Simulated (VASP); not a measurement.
Here is a VASP 6.6.1 calculation.

INCAR

```
PREC = Accurate
ENCUT = 600
EDIFF = 1E-6
ISMEAR = 0
SIGMA = 0.1
LREAL = F
LASPH = T
NELM = 200
ALGO = Normal
ISIF = 2
LWAVE = F
LCHARG = F
GGA = PE
NBANDS = 22
GGA_COMPAT = F
LMAXMIX = 6
```

File KPOINTS:

```
Automatic mesh
0
Gamma
  6 6 4
```

The input POSCAR:

```
HoO3
1.0
    3.4151285046      0.0000000000      0.0000000000
    0.0000000000      3.4151285046      0.0000000000
    0.0000000000      0.0000000000      4.3293413114
Ho O
1 3
Direct
    0.0000000000      0.0000000000      0.0000000000
    0.5000000000      0.5000000000      0.8284636639
    0.0000000000      0.0000000000      0.5000000000
    0.5000000000      0.5000000000      0.1715363361
```

Potentials or basis: VASP PAW PBE potentials, release 64 (Ho_3, O), 4f in core.

Command:

```sh
$ cat potpaw_PBE.64/Ho_3/POTCAR potpaw_PBE.64/O/POTCAR > POTCAR
$ mpirun -np 1 vasp_std > vasp.out
```

Problem. What does it give for the band gap on the k mesh?

Solution. Zero (an odd number of electrons rules out a gap without spin polarisation).

Problem. Predict the pressure.

Solution. 0.6 GPa.

Problem. Predict the largest force.

Solution. 0.228 eV/Å.

Forces on the atoms (eV/Å):
```
Ho   0.000  0.000  0.000
O    0.000  0.000 -0.228
O    0.000  0.000  0.000
O    0.000  0.000  0.228
```

Caveat: the k points lie up to 0.36 Å⁻¹ apart, too coarse for converged energies and pressures of a metal; spin-orbit coupling is left out, which moves the levels of the heavy elements; the 4f electrons are frozen in the core, so they carry no moment and show no levels; an odd number of electrons without spin polarisation forces a metal; a magnetic or distorted state may lie lower; the run has no spin polarisation. With open d or f shells a metallic result of PBE can be an artefact of self-interaction; +U or a hybrid may open a gap.

Run time: the PBE single point behind this (4 atoms in its input) needed 25 s of wall time on one MPI rank of Intel Xeon Platinum 8488C (Sapphire Rapids). The host was shared with other jobs.
